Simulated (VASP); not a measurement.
# Au (Fm-3m) in VASP: notebook, part 2 of 2

VASP 6.6.1. Earlier steps stand in the parts before.

### 4 Single point, PBE (11.87 Å³/atom)

This run uses another cell than the first one, of 11.87 Å³/atom.

The input, INCAR:

```
ALGO = Normal ; EDIFF = 1E-6
ENCUT = 500 ; GGA = PE
GGA_COMPAT = F ; ISIF = 2
ISMEAR = 0 ; LASPH = T
LCHARG = F ; LREAL = F
LWAVE = F ; NBANDS = 12
NELM = 120 ; PREC = Accurate
SIGMA = 0.05
```

The input, KPOINTS:

```
k-points
0
Gamma
  22 22 22
```

The input, POSCAR:

```
Au
1.0
    0.0000000000      1.8104362596      1.8104362596
    1.8104362596      0.0000000000      1.8104362596
    1.8104362596      1.8104362596      0.0000000000
Au
1
Direct
    0.0000000000      0.0000000000      0.0000000000
```

Potentials or basis: VASP PAW PBE potentials, release 64 (Au).

Started as:

```bash
$ cat potpaw_PBE.64/Au/POTCAR > POTCAR
$ mpirun -np 1 vasp_std > vasp.out
```

OUTCAR:

```text
EDIFF = 1E-6
   ENCUT = 500
   GGA = PE
   ISIF = 2
   ISMEAR = 0
   LASPH = T
   LREAL = F
   NELM = 120
   PREC = Accurate

 ion  position               nearest neighbor table
   1  0.000  0.000  0.000-

  LATTYP: Found a face centered cubic cell.
 ALAT       =     3.6208725192

  Lattice vectors:

 A1 = (   0.0000000000,   1.8104362596,   1.8104362596)
 A2 = (   1.8104362596,   0.0000000000,   1.8104362596)
 A3 = (   1.8104362596,   1.8104362596,   0.0000000000)

Analysis of symmetry for initial positions (statically):
=====================================================================
 Subroutine PRICEL returns:
 Original cell was already a primitive cell.

 Routine SETGRP: Setting up the symmetry group for a
 face centered cubic supercell.

 Subroutine GETGRP returns: Found 48 space group operations
 (whereof 48 operations were pure point group operations)
 out of a pool of 48 trial point group operations.

The static configuration has the point symmetry O_h .

Analysis of symmetry for dynamics (positions and initial velocities):
=====================================================================
 Subroutine PRICEL returns:
 Original cell was already a primitive cell.

 Routine SETGRP: Setting up the symmetry group for a
 face centered cubic supercell.

 Subroutine GETGRP returns: Found 48 space group operations
 (whereof 48 operations were pure point group operations)
 out of a pool of 48 trial point group operations.

The dynamic configuration has the point symmetry O_h .

 Subroutine INISYM returns: Found 48 space group operations
 (whereof 48 operations are pure point group operations),
 and found     1 'primitive' translations

----------------------------------------------------------------------------------------

                                     Primitive cell

  volume of cell :      11.8681

  direct lattice vectors                    reciprocal lattice vectors
     0.000000000  1.810436260  1.810436260    -0.276176528  0.276176528  0.276176528
     1.810436260  0.000000000  1.810436260     0.276176528 -0.276176528  0.276176528
     1.810436260  1.810436260  0.000000000     0.276176528  0.276176528 -0.276176528

  length of vectors
     2.560343512  2.560343512  2.560343512     0.478351778  0.478351778  0.478351778

  position of ions in fractional coordinates (direct lattice)
     0.000000000  0.000000000  0.000000000

  ion indices of the primitive-cell ions
   primitive index   ion index
                 1           1

----------------------------------------------------------------------------------------

 KPOINTS: k-points

Automatic generation of k-mesh.
 Grid dimensions read from file:
 generate k-points for:   22   22   22

 Generating k-lattice:

  Cartesian coordinates                     Fractional coordinates (reciprocal lattice)
    -0.012553479  0.012553479  0.012553479     0.045454545  0.000000000  0.000000000
     0.012553479 -0.012553479  0.012553479     0.000000000  0.045454545  0.000000000
     0.012553479  0.012553479 -0.012553479     0.000000000  0.000000000  0.045454545

  Length of vectors
     0.021743263  0.021743263  0.021743263

  Shift w.r.t. Gamma in fractional coordinates (k-lattice)
     0.000000000  0.000000000  0.000000000

 Subroutine IBZKPT returns following result:
 ===========================================

 Found    328 irreducible k-points:

 Following reciprocal coordinates:
            Coordinates               Weight
  0.000000  0.000000  0.000000      1.000000
  0.045455  0.000000  0.000000      8.000000
  0.090909  0.000000  0.000000      8.000000
  0.136364  0.000000  0.000000      8.000000
  0.181818  0.000000  0.000000      8.000000
  0.227273  0.000000  0.000000      8.000000
[... 16 lines left out ...]
  0.500000  0.045455  0.000000     24.000000
 -0.454545  0.045455  0.000000     24.000000
 [... further k-points ...]
   k-points           NKPTS =    328   k-points in BZ     NKDIM =    328   number of bands    NBANDS=     12
   number of dos      NEDOS =    301   number of ions     NIONS =      1
   total plane-waves  NPLWV =   8000
   dimension x,y,z NGX =    20 NGY =   20 NGZ =   20
   dimension x,y,z NGXF=    40 NGYF=   40 NGZF=   40
   ions per type =               1
   NGX,Y,Z   is equivalent  to a cutoff of  12.99, 12.99, 12.99 a.u.
   NGXF,Y,Z  is equivalent  to a cutoff of  25.97, 25.97, 25.97 a.u.
 SYSTEM =  unknown system
   PREC   = accura    normal or accurate (medium, high low for compatibility)
   ISTART =      0    job   : 0-new  1-cont  2-samecut
   ICHARG =      2    charge: 1-file 2-atom 10-const
   ISPIN  =      1    spin polarized calculation?
   LNONCOLLINEAR =      F non collinear calculations
   LSORBIT =      F    spin-orbit coupling
   LASPH  =      T    aspherical Exc in radial PAW
   ENCUT  =  500.0 eV  36.75 Ry    6.06 a.u.   4.67  4.67  4.67*2*pi/ulx,y,z
   NELM   =    120;   NELMIN=  2; NELMDL= -5     # of ELM steps
   EDIFF  = 0.1E-05   stopping-criterion for ELM
   LREAL  =      F    real-space projection
   EDIFFG = 0.1E-04   stopping-criterion for IOM
   NSW    =      0    number of steps for IOM
   IBRION =     -1    ionic relax: 0-MD 1-quasi-New 2-CG
   NFREE  =      0    steps in history (QN), initial steepest desc. (CG)
   ISIF   =      2    stress and relaxation
   ISYM   =      2    0-nonsym 1-usesym 2-fastsym
   POTIM  = 0.5000    time-step for ionic-motion
   TEBEG  =    0.0;   TEEND  =   0.0 temperature during run
   PSTRESS=    0.0 pullay stress
   NELECT =      11.0000    total number of electrons
   NUPDOWN=      -1.0000    fix difference up-down
   EMIN   =  10.00;   EMAX   =-10.00  energy-range for DOS
   EFERMI =   0.00;   METHOD = LEGACY
   ISMEAR =     0;   SIGMA  =   0.05  broadening in eV -4-tet -1-fermi 0-gaus
   EFERMI_NEDOS =   21; number of points for ismear=-14 and -15
   IALGO  =     38    algorithm
   IMIX   =      4    mixing-type and parameters
     AMIX     =   0.40;   BMIX     =  1.00
     AMIX_MAG =   1.60;   BMIX_MAG =  1.00
  volume/ion in A,a.u.               =      11.87        80.09
  Fermi-wavevector in a.u.,A,eV,Ry     =   1.596170  3.016324 34.664363  2.547759
  Thomas-Fermi vector in A             =   2.693974
   LORBIT       =      0    0 simple, 1 ext, 2 COOP (PROOUT), +10 PAW based schemes
   GGA     = PE    functional components
   LHFCALC =     F    Hartree Fock is set to
   AEXX    =    0.0000 exact exchange contribution
   IVDW    =     0    specifies the selected vdW correction
   LEPSILON=     F    determine dielectric tensor
   LRPA    =     F    only Hartree local field effects (RPA)
 non-spin polarized calculation
 Gauss-broadening in eV      SIGMA  =   0.05
  energy-cutoff  :      500.00
  volume of cell :       11.87
 maximum number of plane-waves:       313
   NGX =  9   NGY =  9   NGZ =  9

 number of electron      11.0000001 magnetization

 Free energy of the ion-electron system (eV)
  ---------------------------------------------------
  ext. energy  EPLUGINS =         0.00000000
  ---------------------------------------------------
  free energy    TOTEN  =        -0.92410918 eV

  energy without entropy =       -0.92352638  energy(sigma->0) =       -0.92381778

 E-fermi :  17.2937     XC(G=0): -14.9801

 val. band max:       17.2635400173   @ k =  -0.2273   0.2727   0.0909
 cond. band min:      17.2972187347   @ k =   0.5000   0.1818   0.0455
 fundamental gap:      0.0336787174
 Fermi energy:        17.2936639790

 k-point     1 :       0.0000    0.0000    0.0000
  band No.  band energies     occupation
      1       2.5085      2.00000
      2       9.6343      2.00000
      3       9.6343      2.00000
      4       9.6343      2.00000
      5      12.4590      2.00000
      6      12.4590      2.00000
      7      30.0594      0.00000
      8      36.2447      0.00000
      9      36.2447      0.00000
     10      36.2447      0.00000
     11      42.5180      0.00000
     12      52.9971      0.00000
[... 331 lines left out ...]
 k-point    24 :      -0.4545    0.0455    0.0000
  band No.  band energies     occupation
      1       5.4680      2.00000
      2       9.4638      2.00000
      3       9.5939      2.00000
      4      13.1865      2.00000
      5      14.5662      2.00000
      6      15.4869      2.00000
      7      22.7664      0.00000
      8      29.8740      0.00000
      9      36.1240      0.00000
     10      36.5927      0.00000
     11      47.4222      0.00000
     12      48.0759      0.00000

 [... further k-points ...]

------------------------ aborting loop because EDIFF is reached ----------------------------------------

  FORCE on cell =-STRESS in cart. coord.  units (eV):
  Direction    XX          YY          ZZ          XY          YZ          ZX
  --------------------------------------------------------------------------------------
  -------------------------------------------------------------------------------------
  Total       14.0208380     14.0208380     14.0208380     -0.0000000      0.0000000      0.0000000
  in kB     1892.8004889   1892.8004889   1892.8004889     -0.0000000      0.0000000      0.0000000
  external PRESSURE =    1892.8004889 kB  Pullay stress =       0.0000000 kB

 VOLUME and BASIS-vectors are now :
 -----------------------------------------------------------------------------
  energy-cutoff  :      500.00
  volume of cell :       11.87
      direct lattice vectors                 reciprocal lattice vectors
     0.000000000  1.810436260  1.810436260    -0.276176528  0.276176528  0.276176528
     1.810436260  0.000000000  1.810436260     0.276176528 -0.276176528  0.276176528
     1.810436260  1.810436260  0.000000000     0.276176528  0.276176528 -0.276176528

 POSITION                                       TOTAL-FORCE (eV/Angst)
 -----------------------------------------------------------------------------------
      0.00000      0.00000      0.00000         0.000000      0.000000      0.000000
 -----------------------------------------------------------------------------------
    total drift:                                0.000000     -0.000000     -0.000000

  FREE ENERGIE OF THE ION-ELECTRON SYSTEM (eV)
  ---------------------------------------------------
  free  energy   TOTEN  =        -0.9241091846 eV

  energy  without entropy=       -0.9235263820  energy(sigma->0) =       -0.92381778
```

OSZICAR:

```text
N       E                     dE             d eps       ncg     rms          rms(c)
DAV:   1     0.541407010132E+02    0.54141E+02   -0.57491E+03  8080   0.829E+02
DAV:   2    -0.430937260949E+00   -0.54572E+02   -0.52189E+02  9440   0.206E+02
DAV:   3    -0.116019544930E+01   -0.72926E+00   -0.72842E+00  9592   0.221E+01
DAV:   4    -0.116217677420E+01   -0.19813E-02   -0.19812E-02  9528   0.133E+00
DAV:   5    -0.116218645549E+01   -0.96813E-05   -0.96805E-05  9828   0.835E-02    0.293E+01
DAV:   6    -0.984937619327E+00    0.17725E+00   -0.18837E-01  8996   0.400E+00    0.173E+01
DAV:   7    -0.927817450163E+00    0.57120E-01   -0.11906E-01  9084   0.312E+00    0.172E+00
DAV:   8    -0.924105205455E+00    0.37122E-02   -0.13077E-02  8864   0.109E+00    0.219E-01
DAV:   9    -0.924104397871E+00    0.80758E-06   -0.50504E-05  9584   0.696E-02    0.152E-02
DAV:  10    -0.924109012699E+00   -0.46148E-05   -0.23375E-06  9668   0.109E-02    0.435E-03
DAV:  11    -0.924109184601E+00   -0.17190E-06   -0.90603E-08  5572   0.283E-03
   1 F= -.92410918E+00 E0= -.92381778E+00  d E =-.582803E-03
```

stdout:

```text
POSCAR found type information on POSCAR Au
 POSCAR found :  1 types and       1 ions
 scaLAPACK will be used
 LDA part: xc-table for (Slater+PW92), standard interpolation
 POSCAR, INCAR and KPOINTS ok, starting setup
 FFT: planning ... GRIDC
 FFT: planning ... GRID_SOFT
 FFT: planning ... GRID
 WAVECAR not read
 entering main loop
```

It took 37 s on 1 thread of Intel Xeon 8481C, shared host; peak memory 0.16 GiB.

Results:

```yaml
Free_energy: -0.9241 eV
Pressure: 189.3 GPa
Band_gap_on_the_k_mesh: zero (an odd number of electrons rules out a gap without spin polarisation)
```

Caveat: the cell stands under pressure; spin-orbit coupling is left out, which moves the levels of the heavy elements.

### 5 Single point, PBE (16.11 Å³/atom)

This run uses another cell than the first one, of 16.11 Å³/atom.

INCAR: that of step 4 with these lines changed.

```diff
@@ -4,3 +4,4 @@
 ISMEAR = 0 ; LASPH = T
-LCHARG = F ; LREAL = F
+LCHARG = T ; LELF = T
+LREAL = F ; LVHAR = T
 LWAVE = F ; NBANDS = 12
```

KPOINTS is that of step 4.

The input, POSCAR:

```
Au
1.0
    0.0000000000      2.0044340003      2.0044340003
    2.0044340003      0.0000000000      2.0044340003
    2.0044340003      2.0044340003      0.0000000000
Au
1
Direct
    0.0000000000      0.0000000000      0.0000000000
```

Started as:

```bash
$ cat potpaw_PBE.64/Au/POTCAR > POTCAR
$ mpirun -np 1 vasp_std > vasp.out
```

It took 52 s on 1 thread of Intel Xeon (Emerald Rapids), shared host; peak memory 0.19 GiB.

It converged, with:

```
Free energy            : -3.1150 eV
Pressure               : 20.7 GPa
Band gap on the k mesh : zero (an odd number of electrons rules out a gap without spin polarisation)
```

Levels at points of the mesh, in eV from the Fermi level:
```tsv
k point	band 2	band 3	band 4	band 5	band 6	band 7	band 8	band 9	band 10	band 11
(0.00, 0.00, 0.00)	-4.99	-4.99	-4.99	-3.31	-3.31	14.45	18.78	18.78	18.78	23.87
(0.50, 0.00, 0.00)	-5.03	-5.03	-1.99	-1.99	-1.20	3.41	13.91	17.57	17.57	25.83
(0.50, 0.50, 0.00)	-7.25	-2.04	-1.63	-1.63	0.88	6.28	10.19	10.19	17.86	20.64
```

Caveat: the cell stands under pressure; spin-orbit coupling is left out, which moves the levels of the heavy elements.

### 6 The runs side by side

```tsv
cell	gap on the mesh (eV)	pressure (GPa)
a = 2.432 Å, angles 60.0°, 1 atom	none	393.8
a = 2.732 Å, angles 60.0°, 1 atom	none	58.1
a = 2.560 Å, angles 60.0°, 1 atom	none	189.3
a = 2.835 Å, angles 60.0°, 1 atom	none	20.7
```

Alike in all rows: task single point; level PBE; potentials or basis VASP PAW PBE potentials, release 64 (Au); no spin polarisation; k mesh 22 × 22 × 22; cutoff (eV) 500; smearing gaussian 0.05 eV.

Caveats: the cell stands under pressure; spin-orbit coupling is left out, which moves the levels of the heavy elements.

Absolute energies hang on the potentials; compare differences alone.

The gap in the log of VASP goes by the Fermi energy; the results here count the filled bands.